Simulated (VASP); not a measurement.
Set up this calculation in VASP 6.6.1, as the native input.

```
Task                   : electric field gradients
Functional             : PBE
Potentials or basis    : VASP PAW PBE potentials, release 64 (Ge_d)
Cutoff                 : 410 eV
k mesh                 : 12 × 12 × 1
Occupations            : fermi-dirac, width 0.03 eV
Spin                   : no spin polarisation
Dipole correction      : yes
Further INCAR settings : ALGO = Normal; EDIFF = 1e-08; NBANDS = 21; NELMDL = -8
```

The structure of Ge lies in POSCAR:

```
Ge
1.0
    4.0978746557      0.0000000000      0.0000000000
   -2.0489373279      3.5488635534      0.0000000000
    0.0000000000      0.0000000000     16.0000000000
Ge
2
Direct
    0.3333333333      0.6666666667      0.5000000000
    0.6666666667      0.3333333333      0.5000000000
```

These files were run (other wordings do the same):

INCAR

```
PREC     = Accurate       # precision mode
ENCUT    = 410            # plane-wave cutoff, eV
EDIFF    = 1E-8           # SCF threshold, eV
ISMEAR   = -1             # smearing method
SIGMA    = 0.03           # smearing width, eV
LREAL    = F              # projectors in reciprocal space
LASPH    = T              # aspherical terms in the spheres
NELM     = 120            # most SCF steps
ALGO     = Normal         # electronic algorithm
ISIF     = 2              # what is computed and relaxed
LWAVE    = F              # write WAVECAR
LCHARG   = F              # write CHGCAR
LDIPOL   = T            
IDIPOL   = 3            
DIPOL    = 0.5 0.5 0.500
GGA      = PE             # functional
LEFG     = T            
NBANDS   = 21             # bands
GGA_COMPAT= F            
NELMDL   = -8
```

KPOINTS

```
Automatic mesh
0
Gamma
  12 12 1
```

Potentials or basis: VASP PAW PBE potentials, release 64 (Ge_d).

Run with:

```sh
$ cat potpaw_PBE.64/Ge_d/POTCAR > POTCAR
$ mpirun -np 1 vasp_std > vasp.out
```

Results of the run:

```json
{
 "Band gap on the k mesh": "zero (bands 14 and 15 overlap by 1.46 eV)",
 "Largest electric field gradient by atom": "Ge +12.5 V/Å²"
}
```

Caveat: without QUAD_EFG the Cq values of the log hold for a quadrupole moment of 1 mb, not for the nuclei.

It took 100 s on 1 thread of Intel(R) Xeon(R) Processor (Emerald Rapids), with other jobs on the host, peak memory 0.28 GiB.
